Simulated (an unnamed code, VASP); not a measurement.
# Two plane-wave programs on Yb

The input POSCAR:

```
Yb
1.0
    0.0000000000      2.6096620394      2.6096620394
    2.6096620394      0.0000000000      2.6096620394
    2.6096620394      2.6096620394      0.0000000000
Yb
1
Direct
    0.0000000000      0.0000000000      0.0000000000
```

Contents of INCAR.step1:

```
SYSTEM = Yb
PREC = Accurate
ENCUT = 520
ISMEAR = -1
SIGMA = 0.1
LREAL = .FALSE.
LASPH = .TRUE.
NELM = 100
NBANDS = 18
GGA = PE
ALGO = Normal
EDIFF = 1E-4
LWAVE = .TRUE.
LCHARG = .FALSE.
```

File INCAR.step2:

```
SYSTEM = Yb
PREC = Accurate
ENCUT = 520
EDIFF = 1E-6
ISMEAR = -1
SIGMA = 0.1
LREAL = .FALSE.
LASPH = .TRUE.
NELM = 100
ALGO = Normal
ISIF = 2
LWAVE = .FALSE.
LCHARG = .FALSE.
METAGGA = R2SCAN
LMIXTAU = .TRUE.
NBANDS = 18
ISTART = 1
```

The input KPOINTS:

```
regular mesh
0
G
  11 11 11
  0 0 0
```

Input for the unnamed code:

```yaml
crystal:
  lattice:
    - [0.0, 2.6096620394, 2.6096620394]
    - [2.6096620394, 0.0, 2.6096620394]
    - [2.6096620394, 2.6096620394, 0.0]
  atoms:
    - { symbol: Yb, position: [0.0, 0.0, 0.0] }
hamiltonian:
  xc: r2scan
  pseudopotentials:
    kind: paw
    paw:
      Yb: "pseudopotentials/Yb.paw"
basis:
  ecutwfc: 500
  fft_grid_basis: typed
kpoints:
  mp_grid: { grid: [11, 11, 11], shift: [0, 0, 0] }
magnetization:
  spin_polarized: false
scf:
  occupations: { method: fermi_dirac, width: 0.1 }
  lower_state_search: "off"
output:
  stress: true
```

Alike in both runs: task single point; functional r2SCAN; k mesh 11 × 11 × 11; occupations fermi-dirac, width 0.1 eV; no spin polarisation.

```csv
,VASP,unnamed code
version,VASP 6.6.1,unnamed code
potentials or method,"VASP PAW PBE potentials, release 64 (Yb)","plane waves (500 eV) with PAW, scalar-relativistic"
plane-wave cutoff (eV),520,500
valence electrons in the cell,24,24
```

VASP gave:

| Item | Value |
| --- | --- |
| pressure (GPa) | -0.9 |

Task: Estimate the unnamed code's values.

Result: Pressure (GPa): 0.0.

VASP's potentials were made for PBE, not for r2SCAN.

Spin-orbit coupling is off throughout.

Time and hardware:

|  | unnamed code | VASP |
| --- | --- | --- |
| wall time | 3.4 s | not given |
| run on | 2 threads | 1 core |
| processor | Arm Neoverse V2 | AMD EPYC 7R43 (Zen 3) |
| launch command | `dft run input.yaml --threads 2 --pin off --max-ram 5120MiB --backend cpu --events-out ev --progress --plain --runs-dir out` | `mpirun -np 1 vasp_std > vasp.out` |

Each time is that of a single run on a shared host, so it is rough. A run may also have computed things that aren't shown. The unnamed code was a development build.
